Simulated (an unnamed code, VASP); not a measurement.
AlN: VASP beside the unnamed code

File POSCAR:

```
AlN
1.0
    0.0173609961      2.0134162281      2.0134162281
    2.0134162281      0.0173609961      2.0134162281
    2.0134162281      2.0134162281      0.0173609961
Al N
1 1
Direct
    0.0000000000      0.0000000000      0.0000000000
    0.5000000000      0.5000000000      0.5000000000
```

File INCAR.step1:

```
SYSTEM = AlN
  PREC = Accurate
  ENCUT = 520
  EDIFF = 1E-5
  ISMEAR = 0
  SIGMA = 0.01
  LREAL = .FALSE.
  LASPH = .TRUE.
  NELM = 60
  ALGO = Normal
  ISIF = 2
  LWAVE = .TRUE.
  LCHARG = .FALSE.
  NBANDS = 11
  GGA = PE
```

The input INCAR.step2:

```
SYSTEM = AlN
  PREC = Accurate
  ENCUT = 520
  EDIFF = 1E-6
  ISMEAR = 0
  SIGMA = 0.01
  LREAL = .FALSE.
  LASPH = .TRUE.
  NELM = 60
  ALGO = Normal
  ISIF = 2
  LWAVE = .FALSE.
  LCHARG = .FALSE.
  GGA = PE
  LHFCALC = .TRUE.
  HFSCREEN = 0.2079
  PRECFOCK = Normal
  NBANDS = 11
  ISTART = 1
```

The input KPOINTS:

```
regular mesh
0
G
  8 8 8
  0 0 0
```

Input for the unnamed code:

```yaml
crystal:
  lattice:
    - [0.0173609961, 2.0134162281, 2.0134162281]
    - [2.0134162281, 0.0173609961, 2.0134162281]
    - [2.0134162281, 2.0134162281, 0.0173609961]
  atoms:
    - { symbol: Al, position: [0.0, 0.0, 0.0] }
    - { symbol: "N", position: [0.5, 0.5, 0.5] }
kpoints:
  mp_grid: { grid: [8, 8, 8] }
  band_path:
    path:
      - [0.0, 0.0, 0.0]
      - [0.5, 0.0, 0.5]
      - [0.625, 0.25, 0.625]
      - [0.375, 0.375, 0.75]
      - [0.5, 0.5, 0.5]
      - [0.5, 0.25, 0.75]
    npoints: 1
hamiltonian:
  xc: hse06
scf:
  occupations: { method: fixed }
  n_extra_bands: 4
output:
  forces: true
  stress: true
  eigenvalues: true
```

Change from the starting cell: epitaxial_111 strain -1.1%.

Alike in both runs: task single point; functional HSE06; k mesh 8 × 8 × 8; no spin polarisation.

```csv
,VASP,unnamed code
version,VASP 6.6.1,unnamed code
potentials or method,"VASP PAW PBE potentials, release 64 (Al, N)","plane waves, PAW"
plane-wave cutoff (eV),520,420
occupations,"gaussian, width 0.01 eV",fixed
valence electrons in the cell,8,8
```

The unnamed code gave:

- gap on the k mesh at the Fermi level (eV): 6.17
- pressure (GPa): 4.5
- traceless stress, the component that is largest in VASP (GPa): -3.00

Question: Which values does VASP return?

Answer: gap on the k mesh at the Fermi level (eV): 6.12; pressure (GPa): 4.6; traceless stress, the component that is largest in VASP (GPa): -2.99.

The unnamed code's warnings: stress exchange threshold loose, stress scf threshold loose.
